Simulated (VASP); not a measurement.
# B3Ru (Fm-3m) in VASP: single point with PBE

Aim: the single point of B3Ru with PBE.

All numbers are computed with VASP 6.6.1; they aren't measurements. Logs are shortened: lines on timing, memory, paths and dates and some standing lists are left out, and cuts for length are marked.

## (1) The cell of the first run

It takes space group Fm-3m (No. 225, cubic). Conventional cell: a = 5.105 Å, b = 5.105 Å, c = 5.105 Å, α = 90.00°, β = 90.00°, γ = 90.00°. B (site symmetry -43m) has 10 B at 2.21 to 2.55 Å and 4 Ru at 2.21 Å within 2.9 Å. Within 2.9 Å of B (site symmetry m-3m) lie 8 B at 2.21 Å and 6 Ru at 2.55 Å. Within 2.9 Å of Ru (site symmetry m-3m) lie 14 B at 2.21 to 2.55 Å.

## (2) Single point, PBE

POSCAR

```
B3Ru
1.0
    0.0000000000      2.5525068156      2.5525068156
    2.5525068156      0.0000000000      2.5525068156
    2.5525068156      2.5525068156      0.0000000000
B Ru
3 1
Direct
    0.2500000000      0.2500000000      0.2500000000
    0.7500000000      0.7500000000      0.7500000000
    0.5000000000      0.5000000000      0.5000000000
    0.0000000000      0.0000000000      0.0000000000
```

INCAR.step1

```
SYSTEM = B3Ru
ALGO = Normal
EDIFF = 1E-6
ENCUT = 420
GGA = PE
GGA_COMPAT = .FALSE.
ISIF = 2
ISMEAR = 0
LASPH = .TRUE.
LCHARG = .TRUE.
LMAXMIX = 4
LORBIT = 11
LREAL = .FALSE.
LWAVE = .FALSE.
NBANDS = 20
NEDOS = 2001
NELM = 120
PREC = Accurate
SIGMA = 0.1
```

KPOINTS.step1

```
k-points
0
G
  16 16 16
  0 0 0
```

INCAR.step2

```
SYSTEM = B3Ru
ALGO = Normal
EDIFF = 1E-6
ENCUT = 420
GGA = PE
GGA_COMPAT = .FALSE.
ICHARG = 11
ISIF = 2
ISMEAR = -5
LASPH = .TRUE.
LCHARG = .FALSE.
LMAXMIX = 4
LORBIT = 11
LREAL = .FALSE.
LWAVE = .FALSE.
NEDOS = 1001
NELM = 120
PREC = Accurate
SIGMA = 0.1
```

KPOINTS.step2

```
k-points
0
G
  24 24 24
  0 0 0
```

Potentials or basis: VASP PAW PBE potentials, release 64 (B, Ru_pv).

The run is started by

```sh
> cat potpaw_PBE.64/B/POTCAR potpaw_PBE.64/Ru_pv/POTCAR > POTCAR
> cp INCAR.step1 INCAR
> cp KPOINTS.step1 KPOINTS
> mpirun -np 1 vasp_std > vasp.out
> cp INCAR.step2 INCAR
> cp KPOINTS.step2 KPOINTS
> mpirun -np 1 vasp_std > vasp.out
```

OUTCAR:

```text
SYSTEM = B3Ru
   EDIFF = 1E-6
   ENCUT = 420
   GGA = PE
   ICHARG = 11
   ISIF = 2
   ISMEAR = -5
   LASPH = .TRUE.
   LORBIT = 11
   LREAL = .FALSE.
   NELM = 120
   PREC = Accurate

 ion  position               nearest neighbor table
   1  0.250  0.250  0.250-   4 2.21   4 2.21   4 2.21   4 2.21
   2  0.750  0.750  0.750-   4 2.21   4 2.21   4 2.21   4 2.21
   3  0.500  0.500  0.500-   4 2.55   4 2.55   4 2.55   4 2.55   4 2.55   4 2.55
   4  0.000  0.000  0.000-   2 2.21   2 2.21   2 2.21   1 2.21   2 2.21   1 2.21   1 2.21   1 2.21
                             3 2.55   3 2.55   3 2.55   3 2.55   3 2.55   3 2.55

  LATTYP: Found a face centered cubic cell.
 ALAT       =     5.1050136312

  Lattice vectors:

 A1 = (   0.0000000000,   2.5525068156,   2.5525068156)
 A2 = (   2.5525068156,   0.0000000000,   2.5525068156)
 A3 = (   2.5525068156,   2.5525068156,   0.0000000000)

Analysis of symmetry for initial positions (statically):
=====================================================================
 Subroutine PRICEL returns:
 Original cell was already a primitive cell.

 Routine SETGRP: Setting up the symmetry group for a
 face centered cubic supercell.

 Subroutine GETGRP returns: Found 48 space group operations
 (whereof 48 operations were pure point group operations)
 out of a pool of 48 trial point group operations.

The static configuration has the point symmetry O_h .

Analysis of symmetry for dynamics (positions and initial velocities):
=====================================================================
 Subroutine PRICEL returns:
 Original cell was already a primitive cell.

 Routine SETGRP: Setting up the symmetry group for a
 face centered cubic supercell.

 Subroutine GETGRP returns: Found 48 space group operations
 (whereof 48 operations were pure point group operations)
 out of a pool of 48 trial point group operations.

The dynamic configuration has the point symmetry O_h .

 Subroutine INISYM returns: Found 48 space group operations
 (whereof 48 operations are pure point group operations),
 and found     1 'primitive' translations

----------------------------------------------------------------------------------------

                                     Primitive cell

  volume of cell :      33.2606

  direct lattice vectors                    reciprocal lattice vectors
     0.000000000  2.552506816  2.552506816    -0.195885863  0.195885863  0.195885863
     2.552506816  0.000000000  2.552506816     0.195885863 -0.195885863  0.195885863
     2.552506816  2.552506816  0.000000000     0.195885863  0.195885863 -0.195885863

  length of vectors
     3.609789757  3.609789757  3.609789757     0.339284267  0.339284267  0.339284267

  position of ions in fractional coordinates (direct lattice)
     0.250000000  0.250000000  0.250000000
     0.750000000  0.750000000  0.750000000
     0.500000000  0.500000000  0.500000000
     0.000000000  0.000000000  0.000000000

  ion indices of the primitive-cell ions
   primitive index   ion index
                 1           1
                 2           2
                 3           3
                 4           4

----------------------------------------------------------------------------------------

 KPOINTS: k-points

Automatic generation of k-mesh.
 Grid dimensions read from file:
 generate k-points for:   24   24   24

 Generating k-lattice:

  Cartesian coordinates                     Fractional coordinates (reciprocal lattice)
    -0.008161911  0.008161911  0.008161911     0.041666667  0.000000000  0.000000000
     0.008161911 -0.008161911  0.008161911     0.000000000  0.041666667  0.000000000
     0.008161911  0.008161911 -0.008161911     0.000000000  0.000000000  0.041666667

  Length of vectors
     0.014136844  0.014136844  0.014136844

  Shift w.r.t. Gamma in fractional coordinates (k-lattice)
     0.000000000  0.000000000  0.000000000

 TETIRR: Found   1864 inequivalent tetrahedra from    82944

 Subroutine IBZKPT returns following result:
 ===========================================

 Found    413 irreducible k-points:

 Following reciprocal coordinates:
            Coordinates               Weight
  0.000000  0.000000  0.000000      1.000000
  0.041667  0.000000  0.000000      8.000000
  0.083333  0.000000  0.000000      8.000000
  0.125000  0.000000  0.000000      8.000000
  0.166667  0.000000  0.000000      8.000000
  0.208333  0.000000  0.000000      8.000000
[... 16 lines left out ...]
  0.416667  0.041667  0.000000     24.000000
  0.458333  0.041667  0.000000     24.000000
 [... further k-points ...]
   k-points           NKPTS =    413   k-points in BZ     NKDIM =    413   number of bands    NBANDS=     15
   number of dos      NEDOS =   1001   number of ions     NIONS =      4
   total plane-waves  NPLWV =  13824
   dimension x,y,z NGX =    24 NGY =   24 NGZ =   24
   dimension x,y,z NGXF=    48 NGYF=   48 NGZF=   48
   ions per type =               3   1
   NGX,Y,Z   is equivalent  to a cutoff of  11.05, 11.05, 11.05 a.u.
   NGXF,Y,Z  is equivalent  to a cutoff of  22.11, 22.11, 22.11 a.u.
 SYSTEM =  B3Ru
   PREC   = accura    normal or accurate (medium, high low for compatibility)
   ISTART =      0    job   : 0-new  1-cont  2-samecut
   ICHARG =     11    charge: 1-file 2-atom 10-const
   ISPIN  =      1    spin polarized calculation?
   LNONCOLLINEAR =      F non collinear calculations
   LSORBIT =      F    spin-orbit coupling
   LASPH  =      T    aspherical Exc in radial PAW
   ENCUT  =  420.0 eV  30.87 Ry    5.56 a.u.   6.03  6.03  6.03*2*pi/ulx,y,z
   NELM   =    120;   NELMIN=  2; NELMDL=  0     # of ELM steps
   EDIFF  = 0.1E-05   stopping-criterion for ELM
   LREAL  =      F    real-space projection
   EDIFFG = 0.1E-04   stopping-criterion for IOM
   NSW    =      0    number of steps for IOM
   IBRION =     -1    ionic relax: 0-MD 1-quasi-New 2-CG
   NFREE  =      0    steps in history (QN), initial steepest desc. (CG)
   ISIF   =      2    stress and relaxation
   ISYM   =      2    0-nonsym 1-usesym 2-fastsym
   POTIM  = 0.5000    time-step for ionic-motion
   TEBEG  =    0.0;   TEEND  =   0.0 temperature during run
   PSTRESS=    0.0 pullay stress
   NELECT =      23.0000    total number of electrons
   NUPDOWN=      -1.0000    fix difference up-down
   EMIN   =  10.00;   EMAX   =-10.00  energy-range for DOS
   EFERMI =   0.00;   METHOD = LEGACY
   ISMEAR =    -5;   SIGMA  =   0.10  broadening in eV -4-tet -1-fermi 0-gaus
   EFERMI_NEDOS =   21; number of points for ismear=-14 and -15
   IALGO  =     38    algorithm
   IMIX   =      4    mixing-type and parameters
     AMIX     =   0.40;   BMIX     =  1.00
     AMIX_MAG =   1.60;   BMIX_MAG =  1.00
  volume/ion in A,a.u.               =       8.32        56.11
  Fermi-wavevector in a.u.,A,eV,Ry     =   1.447684  2.735727 28.514952  2.095790
  Thomas-Fermi vector in A             =   2.565611
   LORBIT       =     11    0 simple, 1 ext, 2 COOP (PROOUT), +10 PAW based schemes
   GGA     = PE    functional components
   LHFCALC =     F    Hartree Fock is set to
   AEXX    =    0.0000 exact exchange contribution
   IVDW    =     0    specifies the selected vdW correction
   LEPSILON=     F    determine dielectric tensor
   LRPA    =     F    only Hartree local field effects (RPA)
 non-spin polarized calculation
 Fermi weights with tetrahedron method with Bloechl corrections
  energy-cutoff  :      420.00
  volume of cell :       33.26
 maximum number of plane-waves:       662

 number of electron      22.9999995 magnetization

 Free energy of the ion-electron system (eV)
  ---------------------------------------------------
  ext. energy  EPLUGINS =         0.00000000
  ---------------------------------------------------
  free energy    TOTEN  =       -24.65924036 eV

  energy without entropy =      -24.65924036  energy(sigma->0) =      -24.65924036

 E-fermi :  10.7255     XC(G=0): -13.1957

 val. band max:       10.7614623955   @ k =  -0.3750   0.2083   0.0417
 cond. band min:      10.6754219253   @ k =  -0.4167   0.1667   0.0000
 fundamental gap:     -0.0860404702
 Fermi energy:        10.7254875021

 k-point     1 :       0.0000    0.0000    0.0000
  band No.  band energies     occupation
      1     -32.4098      2.00000
      2     -32.4098      2.00000
      3     -32.4098      2.00000
      4      -4.0274      2.00000
      5       4.2334      2.00000
      6       4.2334      2.00000
      7       4.2334      2.00000
      8       7.9088      2.00000
      9       7.9088      2.00000
     10       9.4263      2.00000
     11       9.4263      2.00000
     12       9.4263      2.00000
     13       9.9351      2.00000
     14      13.8138      0.00000
     15      15.7896      0.00000
[... 397 lines left out ...]
 k-point    24 :       0.4583    0.0417    0.0000
  band No.  band energies     occupation
      1     -32.4743      2.00000
      2     -32.4202      2.00000
      3     -32.4202      2.00000
      4      -1.0834      2.00000
      5       0.2402      2.00000
      6       3.9881      2.00000
      7       4.0281      2.00000
      8       7.6662      2.00000
      9       8.0713      2.00000
     10       8.1077      2.00000
     11       9.3186      2.00000
     12      10.2501      2.00000
     13      10.6169      1.56723
     14      13.8476      0.00000
     15      13.9655      0.00000

 [... further k-points ...]

------------------------ aborting loop because EDIFF is reached ----------------------------------------

  FORCE on cell =-STRESS in cart. coord.  units (eV):
  Direction    XX          YY          ZZ          XY          YZ          ZX
  --------------------------------------------------------------------------------------
  -------------------------------------------------------------------------------------
  Total        0.2350950      0.2350950      0.2350950      0.0000000      0.0000000      0.0000000
  in kB       11.3246101     11.3246101     11.3246101      0.0000000      0.0000000      0.0000000
  external PRESSURE =      11.3246101 kB  Pullay stress =       0.0000000 kB

 VOLUME and BASIS-vectors are now :
 -----------------------------------------------------------------------------
  energy-cutoff  :      420.00
  volume of cell :       33.26
      direct lattice vectors                 reciprocal lattice vectors
     0.000000000  2.552506816  2.552506816    -0.195885863  0.195885863  0.195885863
     2.552506816  0.000000000  2.552506816     0.195885863 -0.195885863  0.195885863
     2.552506816  2.552506816  0.000000000     0.195885863  0.195885863 -0.195885863

 POSITION                                       TOTAL-FORCE (eV/Angst)
 -----------------------------------------------------------------------------------
      1.27625      1.27625      1.27625        -0.000000      0.000000      0.000000
      3.82876      3.82876      3.82876         0.000000     -0.000000     -0.000000
      2.55251      2.55251      2.55251        -0.000000      0.000000     -0.000000
      0.00000      0.00000      0.00000        -0.000000      0.000000     -0.000000
 -----------------------------------------------------------------------------------
    total drift:                               -0.000000     -0.000000     -0.000000

  FREE ENERGIE OF THE ION-ELECTRON SYSTEM (eV)
  ---------------------------------------------------
  free  energy   TOTEN  =       -24.6592403599 eV

  energy  without entropy=      -24.6592403599  energy(sigma->0) =      -24.65924036

 total charge

# of ion       s       p       d       tot
------------------------------------------
    1        0.662   1.015   0.000   1.678
    2        0.662   1.015   0.000   1.678
    3        0.584   0.934   0.000   1.518
    4        0.407   6.364   6.296  13.067
--------------------------------------------------
tot          2.316   9.329   6.296  17.941
```

It took 79 s on 1 thread of Intel Xeon 8259CL, shared host; peak memory 0.26 GiB.

Results:

```
Valence electrons inside the program's atomic spheres : B 1.68, 1.52 (each value once); Ru 13.07
```

Caveat: an odd number of electrons without spin polarisation forces a metal; a magnetic or distorted state may lie lower.
